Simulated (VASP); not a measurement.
B3C: single point with PBE

B3C:

```
B C
1.0
     3.38612    0.00000    0.00000
     0.00000    3.38612    0.00000
     0.00000    0.00000    3.38612
B C
3 1
Direct
  0.50000 0.00000 0.00000
  0.00000 0.50000 0.00000
  0.00000 0.00000 0.50000
  0.50000 0.50000 0.50000
```

The cell was generated, and may not be a known phase.

| Property | Result |
| --- | --- |
| Program | VASP 6.6.1 |
| Task | single point |
| Functional | PBE |
| Potentials or basis | VASP PAW PBE potentials, release 64 (B, C) |
| Cutoff | 600 eV |
| k mesh | 6 × 6 × 6 |
| Occupations | gaussian, width 0.1 eV |
| Spin | no spin polarisation |
| Dipole correction | no |
| Further INCAR settings | ALGO = Normal; EDIFF = 1e-06; NBANDS = 14 |

The pressure is -39.6 GPa and the band gap on the k mesh is zero (an odd number of electrons rules out a gap without spin polarisation).

Levels at points of the mesh, in eV from the Fermi level:
| k point | band 2 | band 3 | band 4 | band 5 | band 6 | band 7 | band 8 | band 9 | band 10 | band 11 |
| --- | --- | --- | --- | --- | --- | --- | --- | --- | --- | --- |
| (0.00, 0.00, 0.00) | -5.15 | -4.64 | -4.64 | -4.64 | -1.17 | -1.17 | 2.58 | 2.58 | 2.58 | 4.34 |
| (0.50, 0.00, 0.00) | -11.03 | -2.93 | -2.34 | -2.34 | -1.33 | -1.33 | 0.00 | 0.45 | 1.25 | 5.01 |
| (0.50, 0.50, 0.00) | -8.39 | -8.39 | -8.25 | -0.65 | -0.03 | 1.39 | 1.53 | 1.53 | 1.75 | 1.75 |
| (0.50, 0.50, 0.50) | -6.36 | -6.36 | -6.36 | -6.08 | -4.95 | -4.95 | -4.95 | 5.58 | 5.58 | 5.58 |

Wall time 15 s on 1 thread of Intel Xeon 8481C, with other jobs on the host, peak memory 0.15 GiB.

Caveat: the cell stands under tension; an odd number of electrons without spin polarisation forces a metal; a magnetic or distorted state may lie lower.
